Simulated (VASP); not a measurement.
Runs of VASP 6.6.1 on Cs. The structure is tetragonal, space group I4/mmm (No. 139). Conventional cell: a = 5.500 Å, b = 5.500 Å, c = 8.194 Å, α = 90.00°, β = 90.00°, γ = 90.00°. 

```tsv
task	level	potentials or basis	cell	k mesh	cutoff (eV)	smearing	gap on the mesh (eV)	pressure (GPa)	relaxed volume (Å³/atom)
relaxation of cell and atoms	PBE	VASP PAW PBE potentials, release 64 (Cs_sv)	relaxed	7 × 7 × 7	600	fermi-dirac 0.05 eV	none	0.0	116.37
relaxation of cell and atoms	revPBE	VASP PAW PBE potentials, release 64 (Cs_sv)	relaxed	7 × 7 × 7	600	fermi-dirac 0.05 eV	none	0.0	128.52
single point	r2SCAN	VASP PAW PBE potentials, release 64 (Cs_sv)	as given	7 × 7 × 7	520	fermi-dirac 0.05 eV	none	0.0	-
single point	LDA	VASP PAW LDA potentials, release 64 (Cs_sv)	as given	6 × 6 × 6	520	fermi-dirac 0.1 eV	none	(b)	-
relaxation of cell and atoms	RPBE	VASP PAW PBE potentials, release 64 (Cs_sv)	relaxed	7 × 7 × 7	600	fermi-dirac 0.05 eV	none	0.0	(a)
relaxation of cell and atoms	PBEsol	VASP PAW PBE potentials, release 64 (Cs_sv)	relaxed	7 × 7 × 7	600	fermi-dirac 0.05 eV	none	0.0	108.23
single point	BLYP	VASP PAW PBE potentials, release 64 (Cs_sv)	as given	7 × 7 × 7	520	fermi-dirac 0.05 eV	none	0.0	-
```

Alike in all rows: no spin polarisation.

Problem. Fill in the values left out.

Solution. (a) 131.00; (b) -0.4.

Caveats: spin-orbit coupling is left out, which moves the levels of the heavy elements; the PAW data sets were made with another functional, which shifts forces and pressure a little (at least some runs).

A k mesh can miss the band edges, and the runs leave out spin-orbit coupling on Cs.

A gap of «none» marks levels without a gap at the run's occupations.

Wall times: LDA single point, 12 s; BLYP single point, 49 s; RPBE cell relaxation, 3.8 min; revPBE cell relaxation, 3.9 min; r2SCAN single point, 4 min; PBE cell relaxation, 4.6 min; PBEsol cell relaxation, 6.5 min. They ran on one MPI rank of Intel Xeon 6975P-C (Granite Rapids) or Intel Xeon Platinum 8259CL (Skylake/Cascade Lake). Launch command: `mpirun -np 1 vasp_std > vasp.out`. Each time covers all that its run computed. The hosts were shared with other jobs.
